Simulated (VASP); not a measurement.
# MgO in VASP: a series of runs

The runs below take MgO through single point, relaxation of the atoms, with PBE.

All numbers are computed with VASP 6.6.1; they aren't measurements. Logs are shortened: lines on timing, memory, paths and dates and some standing lists are left out, and cuts for length are marked.

**1. The cell of the first run**

The cell holds a slab with vacuum, 6 atoms: a = 3.008 Å, b = 3.008 Å, c = 18.254 Å, α = 90.00°, β = 90.00°, γ = 90.00°.

**2. Single point, PBE**

File INCAR:

```
ALGO = Normal
DIPOL = 0.5 0.5 0.500
EDIFF = 1E-6
ENCUT = 520
GGA = PE
IDIPOL = 3
ISIF = 2
ISMEAR = 0
LASPH = T
LCHARG = T
LDIPOL = T
LELF = T
LREAL = F
LVACPOTAV = T
LVHAR = T
LWAVE = F
NBANDS = 21
NELM = 60
PREC = Accurate
SIGMA = 0.05
```

File KPOINTS:

```
k-points
0
Gamma
  9 9 1
```

File POSCAR:

```
MgO
1.0
    3.0079232190      0.0000000000      0.0000000000
    0.0000000000      3.0079232190      0.0000000000
    0.0000000000      0.0000000000     18.2538458108
Mg O
3 3
Direct
    0.5000000000      0.5000000000      0.3834808332
    0.0000000000      0.0000000000      0.5002793633
    0.5000000000      0.5000000000      0.6152285405
    0.0000000000      0.0000000000      0.3834808332
    0.5000000000      0.5000000000      0.4997469701
    0.0000000000      0.0000000000      0.6179022857
```

Potentials or basis: VASP PAW PBE potentials, release 64 (Mg, O).

The run is started by

```console
$ cat potpaw_PBE.64/Mg/POTCAR potpaw_PBE.64/O/POTCAR > POTCAR
$ mpirun -np 1 vasp_std > vasp.out
```

OUTCAR:

```text
EDIFF = 1E-6
   ENCUT = 520
   GGA = PE
   ISIF = 2
   ISMEAR = 0
   LASPH = T
   LREAL = F
   NELM = 60
   PREC = Accurate

 ion  position               nearest neighbor table
   1  0.500  0.500  0.383-   5 2.12   4 2.13   4 2.13   4 2.13   4 2.13   2 3.01   2 3.01   2 3.01
                             2 3.01
   2  0.000  0.000  0.500-   5 2.13   5 2.13   5 2.13   5 2.13   4 2.13   6 2.15   3 2.99   3 2.99
                             3 2.99   3 2.99   1 3.01   1 3.01   1 3.01   1 3.01
   3  0.500  0.500  0.615-   5 2.11   6 2.13   6 2.13   6 2.13   6 2.13   2 2.99   2 2.99   2 2.99
                             2 2.99
   4  0.000  0.000  0.383-   1 2.13   1 2.13   1 2.13   1 2.13   2 2.13
   5  0.500  0.500  0.500-   3 2.11   1 2.12   2 2.13   2 2.13   2 2.13   2 2.13
   6  0.000  0.000  0.618-   3 2.13   3 2.13   3 2.13   3 2.13   2 2.15

  LATTYP: Found a simple tetragonal cell.
 ALAT       =     3.0079232190
 C/A-ratio  =     6.0685876872

  Lattice vectors:

 A1 = (   3.0079232190,   0.0000000000,   0.0000000000)
 A2 = (   0.0000000000,   3.0079232190,   0.0000000000)
 A3 = (   0.0000000000,   0.0000000000,  18.2538458108)

Analysis of symmetry for initial positions (statically):
=====================================================================
 Subroutine PRICEL returns:
 Original cell was already a primitive cell.

 Routine SETGRP: Setting up the symmetry group for a
 simple tetragonal supercell.

 Subroutine GETGRP returns: Found  8 space group operations
 (whereof  8 operations were pure point group operations)
 out of a pool of 16 trial point group operations.

The static configuration has the point symmetry C_4v.

Analysis of symmetry for dynamics (positions and initial velocities):
=====================================================================
 Subroutine PRICEL returns:
 Original cell was already a primitive cell.

 Routine SETGRP: Setting up the symmetry group for a
 simple tetragonal supercell.

 Subroutine GETGRP returns: Found  8 space group operations
 (whereof  8 operations were pure point group operations)
 out of a pool of 16 trial point group operations.

The dynamic configuration has the point symmetry C_4v.

 Subroutine INISYM returns: Found  8 space group operations
 (whereof  8 operations are pure point group operations),
 and found     1 'primitive' translations

----------------------------------------------------------------------------------------

                                     Primitive cell

  volume of cell :     165.1535

  direct lattice vectors                    reciprocal lattice vectors
     3.007923219  0.000000000  0.000000000     0.332455295  0.000000000  0.000000000
     0.000000000  3.007923219  0.000000000     0.000000000  0.332455295  0.000000000
     0.000000000  0.000000000 18.253845811     0.000000000  0.000000000  0.054782976

  length of vectors
     3.007923219  3.007923219 18.253845811     0.332455295  0.332455295  0.054782976

  position of ions in fractional coordinates (direct lattice)
     0.500000000  0.500000000  0.383480833
     0.000000000  0.000000000  0.500279363
     0.500000000  0.500000000  0.615228540
     0.000000000  0.000000000  0.383480833
     0.500000000  0.500000000  0.499746970
     0.000000000  0.000000000  0.617902286

  ion indices of the primitive-cell ions
   primitive index   ion index
                 1           1
                 2           2
                 3           3
                 4           4
                 5           5
                 6           6

----------------------------------------------------------------------------------------

 KPOINTS: k-points

Automatic generation of k-mesh.
 Grid dimensions read from file:
 generate k-points for:    9    9    1

 Generating k-lattice:

  Cartesian coordinates                     Fractional coordinates (reciprocal lattice)
     0.036939477  0.000000000  0.000000000     0.111111111  0.000000000  0.000000000
     0.000000000  0.036939477  0.000000000     0.000000000  0.111111111  0.000000000
     0.000000000  0.000000000  0.054782976     0.000000000  0.000000000  1.000000000

  Length of vectors
     0.036939477  0.036939477  0.054782976

  Shift w.r.t. Gamma in fractional coordinates (k-lattice)
     0.000000000  0.000000000  0.000000000

 Subroutine IBZKPT returns following result:
 ===========================================

 Found     15 irreducible k-points:

 Following reciprocal coordinates:
            Coordinates               Weight
  0.000000  0.000000  0.000000      1.000000
  0.111111  0.000000  0.000000      4.000000
  0.222222  0.000000  0.000000      4.000000
  0.333333  0.000000  0.000000      4.000000
  0.444444  0.000000  0.000000      4.000000
  0.111111  0.111111  0.000000      4.000000
  0.222222  0.111111  0.000000      8.000000
  0.333333  0.111111  0.000000      8.000000
  0.444444  0.111111  0.000000      8.000000
  0.222222  0.222222  0.000000      4.000000
  0.333333  0.222222  0.000000      8.000000
  0.444444  0.222222  0.000000      8.000000
  0.333333  0.333333  0.000000      4.000000
  0.444444  0.333333  0.000000      8.000000
  0.444444  0.444444  0.000000      4.000000
   k-points           NKPTS =     15   k-points in BZ     NKDIM =     15   number of bands    NBANDS=     21
   number of dos      NEDOS =    301   number of ions     NIONS =      6
   total plane-waves  NPLWV =  80640
   dimension x,y,z NGX =    24 NGY =   24 NGZ =  140
   dimension x,y,z NGXF=    48 NGYF=   48 NGZF=  280
   ions per type =               3   3
   NGX,Y,Z   is equivalent  to a cutoff of  13.26, 13.26, 12.75 a.u.
   NGXF,Y,Z  is equivalent  to a cutoff of  26.53, 26.53, 25.50 a.u.
 SYSTEM =  unknown system
   PREC   = accura    normal or accurate (medium, high low for compatibility)
   ISTART =      0    job   : 0-new  1-cont  2-samecut
   ICHARG =      2    charge: 1-file 2-atom 10-const
   ISPIN  =      1    spin polarized calculation?
   LNONCOLLINEAR =      F non collinear calculations
   LSORBIT =      F    spin-orbit coupling
   LASPH  =      T    aspherical Exc in radial PAW
   ENCUT  =  520.0 eV  38.22 Ry    6.18 a.u.   5.59  5.59 33.94*2*pi/ulx,y,z
   NELM   =     60;   NELMIN=  2; NELMDL= -5     # of ELM steps
   EDIFF  = 0.1E-05   stopping-criterion for ELM
   LREAL  =      F    real-space projection
   EDIFFG = 0.1E-04   stopping-criterion for IOM
   NSW    =      0    number of steps for IOM
   IBRION =     -1    ionic relax: 0-MD 1-quasi-New 2-CG
   NFREE  =      0    steps in history (QN), initial steepest desc. (CG)
   ISIF   =      2    stress and relaxation
   ISYM   =      2    0-nonsym 1-usesym 2-fastsym
   POTIM  = 0.5000    time-step for ionic-motion
   TEBEG  =    0.0;   TEEND  =   0.0 temperature during run
   PSTRESS=    0.0 pullay stress
   NELECT =      24.0000    total number of electrons
   NUPDOWN=      -1.0000    fix difference up-down
   EMIN   =  10.00;   EMAX   =-10.00  energy-range for DOS
   EFERMI =   0.00;   METHOD = LEGACY
   ISMEAR =     0;   SIGMA  =   0.05  broadening in eV -4-tet -1-fermi 0-gaus
   EFERMI_NEDOS =   21; number of points for ismear=-14 and -15
   IALGO  =     38    algorithm
   IMIX   =      4    mixing-type and parameters
     AMIX     =   0.40;   BMIX     =  1.00
     AMIX_MAG =   1.60;   BMIX_MAG =  1.00
  volume/ion in A,a.u.               =      27.53       185.75
  Fermi-wavevector in a.u.,A,eV,Ry     =   0.860695  1.626478 10.079140  0.740796
  Thomas-Fermi vector in A             =   1.978238
   LORBIT       =      0    0 simple, 1 ext, 2 COOP (PROOUT), +10 PAW based schemes
   GGA     = PE    functional components
   LHFCALC =     F    Hartree Fock is set to
   AEXX    =    0.0000 exact exchange contribution
   IVDW    =     0    specifies the selected vdW correction
   LEPSILON=     F    determine dielectric tensor
   LRPA    =     F    only Hartree local field effects (RPA)
 non-spin polarized calculation
 Gauss-broadening in eV      SIGMA  =   0.05
  energy-cutoff  :      520.00
  volume of cell :      165.15
 maximum number of plane-waves:      4474
 NGX is ok and might be reduce to    24

 number of electron      24.0000001 magnetization

 dipolmoment           0.000000      0.000000      0.019908 electrons x Angstroem

 Free energy of the ion-electron system (eV)
  ---------------------------------------------------
  ext. energy  EPLUGINS =         0.00000000
  ---------------------------------------------------
  free energy    TOTEN  =       -34.70173062 eV

  energy without entropy =      -34.70173062  energy(sigma->0) =      -34.70173062

 E-fermi :  -1.9838     XC(G=0):  -4.6499

 val. band max:       -2.2432318615   @ k =   0.0000   0.0000   0.0000
 cond. band min:       0.9889751423   @ k =   0.0000   0.0000   0.0000
 fundamental gap:      3.2322070038
 Fermi energy:        -1.9837802710

 k-point     1 :       0.0000    0.0000    0.0000
  band No.  band energies     occupation
      1     -18.9756      2.00000
      2     -18.2146      2.00000
      3     -17.8261      2.00000
      4      -5.5216      2.00000
      5      -4.1355      2.00000
      6      -3.2339      2.00000
[... 13 lines left out ...]
     20       7.4791      0.00000
     21       7.9983      0.00000

 k-point     2 :       0.1111    0.0000    0.0000
  band No.  band energies     occupation
      1     -18.9016      2.00000
      2     -18.1617      2.00000
      3     -17.7992      2.00000
      4      -5.4645      2.00000
      5      -4.3294      2.00000
      6      -3.3882      2.00000
[... 13 lines left out ...]
     20       7.7453      0.00000
     21       8.3140      0.00000
[... 271 lines left out ...]
      5      -5.4967      2.00000
      6      -5.2146      2.00000
[... 13 lines left out ...]
     20       8.3494      0.00000
     21       8.8327      0.00000

 k-point    15 :       0.4444    0.4444    0.0000
  band No.  band energies     occupation
      1     -17.8757      2.00000
      2     -17.5280      2.00000
      3     -17.3553      2.00000
      4      -5.7142      2.00000
      5      -5.6910      2.00000
      6      -4.8417      2.00000
[... 13 lines left out ...]
     20       8.7139      0.00000
     21       9.3697      0.00000

------------------------ aborting loop because EDIFF is reached ----------------------------------------

  FORCE on cell =-STRESS in cart. coord.  units (eV):
  Direction    XX          YY          ZZ          XY          YZ          ZX
  --------------------------------------------------------------------------------------
  -------------------------------------------------------------------------------------
  Total       -4.0189417     -4.0189417     -0.1693040      0.0000000      0.0000000      0.0000000
  in kB      -38.9883112    -38.9883112     -1.6424416      0.0000000      0.0000000      0.0000000
  external PRESSURE =     -26.5396880 kB  Pullay stress =       0.0000000 kB

 VOLUME and BASIS-vectors are now :
 -----------------------------------------------------------------------------
  energy-cutoff  :      520.00
  volume of cell :      165.15
      direct lattice vectors                 reciprocal lattice vectors
     3.007923219  0.000000000  0.000000000     0.332455295  0.000000000  0.000000000
     0.000000000  3.007923219  0.000000000     0.000000000  0.332455295  0.000000000
     0.000000000  0.000000000 18.253845811     0.000000000  0.000000000  0.054782976

 POSITION                                       TOTAL-FORCE (eV/Angst)
 -----------------------------------------------------------------------------------
      1.50396      1.50396      7.00000         0.000000      0.000000      0.450172
      0.00000      0.00000      9.13202         0.000000      0.000000     -0.020133
      1.50396      1.50396     11.23029         0.000000      0.000000     -0.036885
      0.00000      0.00000      7.00000         0.000000      0.000000     -0.430222
      1.50396      1.50396      9.12230         0.000000     -0.000000      0.027536
      0.00000      0.00000     11.27909         0.000000      0.000000      0.009531
 -----------------------------------------------------------------------------------
    total drift:                                0.000000      0.000000      0.000195

  FREE ENERGIE OF THE ION-ELECTRON SYSTEM (eV)
  ---------------------------------------------------
  free  energy   TOTEN  =       -34.7017306153 eV

  energy  without entropy=      -34.7017306153  energy(sigma->0) =      -34.70173062

 vacuum level on the upper side and lower side of the slab         3.011         2.613
```

Wall time 65 s (1 thread of Intel Xeon Platinum 8375C at 2.90GHz (Ice Lake), shared host); peak memory 0.26 GiB.

Results:

| Property | Result |
| --- | --- |
| Free energy | -34.7017 eV |
| Largest force | 0.450 eV/Å |
| Band gap on the k mesh | 3.23 eV |

Forces in eV/Å, atoms in the order of the input:
```
Mg   0.000  0.000  0.450
Mg   0.000  0.000 -0.020
Mg   0.000  0.000 -0.037
O    0.000  0.000 -0.430
O    0.000  0.000  0.028
O    0.000  0.000  0.010
```

**3. Single point, PBE**

File INCAR:

```
PREC = Accurate
ENCUT = 520
EDIFF = 1E-6
ISMEAR = 0
SIGMA = 0.05
LREAL = Auto
LASPH = True
NELM = 80
ALGO = Normal
ISIF = 2
LWAVE = False
LCHARG = False
LDIPOL = True
IDIPOL = 3
DIPOL = 0.5 0.5 0.275
GGA = PE
NBANDS = 66
```

File KPOINTS:

```
Automatic mesh
0
Gamma
  5 5 1
```

File POSCAR:

```
MgO
1.0
    6.0158464379      0.0000000000      0.0000000000
    0.0000000000      6.0158464379      0.0000000000
    0.0000000000      0.0000000000     22.2790930483
Mg O
12 12
Direct
    0.2500000000      0.2500000000      0.1795405222
    0.2500000000      0.7500000000      0.1795405222
    0.7500000000      0.2500000000      0.1795405222
    0.7500000000      0.7500000000      0.1795405222
    0.0000000000      0.0000000000      0.2752366241
    0.0000000000      0.5000000000      0.2752366241
    0.5000000000      0.0000000000      0.2752366241
    0.5000000000      0.5000000000      0.2752366241
    0.2500000000      0.2500000000      0.3694175027
    0.2500000000      0.7500000000      0.3694175027
    0.7500000000      0.2500000000      0.3694175027
    0.7500000000      0.7500000000      0.3694175027
    0.0000000000      0.0000000000      0.1795405222
    0.0000000000      0.5000000000      0.1795405222
    0.5000000000      0.0000000000      0.1795405222
    0.5000000000      0.5000000000      0.1795405222
    0.2500000000      0.2500000000      0.2748004204
    0.2500000000      0.7500000000      0.2748004204
    0.7500000000      0.2500000000      0.2748004204
    0.7500000000      0.7500000000      0.2748004204
    0.0000000000      0.0000000000      0.3716081723
    0.0000000000      0.5000000000      0.3716081723
    0.5000000000      0.0000000000      0.3716081723
    0.5000000000      0.5000000000      0.3716081723
```

Potentials or basis: VASP PAW PBE potentials, release 64 (Mg, O).

The run is started by

```console
$ cat potpaw_PBE.64/Mg/POTCAR potpaw_PBE.64/O/POTCAR > POTCAR
$ mpirun -np 1 vasp_std > vasp.out
```

It took 14 min on 1 thread of Intel Xeon Platinum 8375C at 2.90GHz (Ice Lake), shared host; peak memory 0.82 GiB.

The run converged. Its results:

```yaml
Free_energy: -138.8135 eV
Largest_force: 0.450 eV/Å
Band_gap_on_the_k_mesh: 3.23 eV
```

Forces in eV/Å, atoms in the order of the input:
```
Mg   0.000  0.000  0.450
Mg   0.000  0.000  0.450
Mg   0.000  0.000  0.450
Mg   0.000  0.000  0.450
Mg   0.000  0.000 -0.021
Mg   0.000  0.000 -0.021
Mg   0.000  0.000 -0.021
Mg   0.000  0.000 -0.021
Mg   0.000  0.000 -0.038
Mg   0.000  0.000 -0.038
Mg   0.000  0.000 -0.038
Mg   0.000  0.000 -0.038
O    0.000  0.000 -0.429
O    0.000  0.000 -0.429
O    0.000  0.000 -0.429
O    0.000  0.000 -0.429
O    0.000  0.000  0.029
O    0.000  0.000  0.029
O    0.000  0.000  0.029
O    0.000  0.000  0.029
O    0.000  0.000  0.009
O    0.000  0.000  0.009
O    0.000  0.000  0.009
O    0.000  0.000  0.009
```

Levels at points of the mesh, in eV from the valence-band top:
```csv
k point,band 45,band 46,band 47,band 48,band 49,band 50,band 51,band 52
"(0.00, 0.00, 0.00)",-0.20,-0.20,0.00,0.00,3.23,3.88,5.01,5.67
```

**4. Relaxation of the atoms, PBE**

File INCAR:

```
PREC = Accurate ; ENCUT = 520
EDIFF = 1E-6 ; ISMEAR = 0
SIGMA = 0.05 ; LREAL = False
LASPH = True ; NELM = 100
ALGO = Normal ; ISIF = 2
LWAVE = False ; LCHARG = False
LDIPOL = True ; IDIPOL = 3
DIPOL = 0.5 0.5 0.500 ; GGA = PE
IBRION = 2 ; NSW = 70
EDIFFG = -0.03
```

File KPOINTS:

```
regular mesh
0
Gamma
  9 9 1
```

File POSCAR:

```
MgO
1.0
    3.0079232190      0.0000000000      0.0000000000
    0.0000000000      3.0079232190      0.0000000000
    0.0000000000      0.0000000000     18.2538458108
Mg O
3 3
Selective dynamics
Direct
    0.5000000000      0.5000000000      0.3834808332  F F F
    0.0000000000      0.0000000000      0.5000000000  T T T
    0.5000000000      0.5000000000      0.6165191668  T T T
    0.0000000000      0.0000000000      0.3834808332  F F F
    0.5000000000      0.5000000000      0.5000000000  T T T
    0.0000000000      0.0000000000      0.6165191668  T T T
```

The run is started by

```console
$ cat potpaw_PBE.64/Mg/POTCAR potpaw_PBE.64/O/POTCAR > POTCAR
$ mpirun -np 1 vasp_std > vasp.out
```

Wall time 2 min (1 thread of Intel Xeon Platinum 8375C at 2.90GHz (Ice Lake), shared host); peak memory 0.28 GiB.

Results (log left out):

```yaml
Free_energy: -34.7018 eV
Energy_gained_by_relaxing: 2.0 meV/atom
Ionic_steps: 4
Band_gap_on_the_k_mesh: 3.23 eV
```

The path:
| step | energy change (eV) | largest force on free atoms (eV/Å) | pressure (GPa) |
| --- | --- | --- | --- |
| 1 | 0.0000 | 0.4703 | -2.66 |
| 2 | -0.0112 | 0.0901 | -2.64 |
| 3 | -0.0114 | 0.1002 | -2.64 |
| 4 | -0.0117 | 0.0165 | -2.64 |

Final structure:
```yaml
crystal:
  lattice:
    - [3.00792, 0.00000, 0.00000]
    - [0.00000, 3.00792, 0.00000]
    - [0.00000, 0.00000, 18.25385]
  atoms:
    - { symbol: Mg, position: [0.50000, 0.50000, 0.38348] }
    - { symbol: Mg, position: [0.00000, 0.00000, 0.50025] }
    - { symbol: Mg, position: [0.50000, 0.50000, 0.61507] }
    - { symbol: O, position: [0.00000, 0.00000, 0.38348] }
    - { symbol: O, position: [0.50000, 0.50000, 0.49973] }
    - { symbol: O, position: [0.00000, 0.00000, 0.61788] }
```

Levels at points of the mesh, in eV from the valence-band top:
```csv
k point,band 9,band 10,band 11,band 12,band 13,band 14,band 15,band 16
"(0.00, 0.00, 0.00)",-0.38,-0.38,0.00,0.00,3.23,3.90,5.05,6.14
```

**5. Overview**

| task | cell | k mesh | atoms held fixed (from 0) | gap on the mesh (eV) | largest force (eV/Å) |
| --- | --- | --- | --- | --- | --- |
| single point | a = 3.008, b = 3.008, c = 18.254 Å, 6 atoms, atomic positions A | 9 × 9 × 1 | - | 3.23 | 0.45 |
| single point | a = 6.016, b = 6.016, c = 22.279 Å, 24 atoms, atomic positions B | 5 × 5 × 1 | - | 3.23 | 0.45 |
| relaxation of the atoms | atoms relaxed from a = 3.008, b = 3.008, c = 18.254 Å, 6 atoms, atomic positions C | 9 × 9 × 1 | [0, 3] | 3.23 | - |

Alike in all rows: level PBE; potentials or basis VASP PAW PBE potentials, release 64 (Mg, O); no spin polarisation; cutoff (eV) 520; smearing gaussian 0.05 eV.

Total energies depend on the potentials used, so only differences within one code and one set of settings carry meaning.
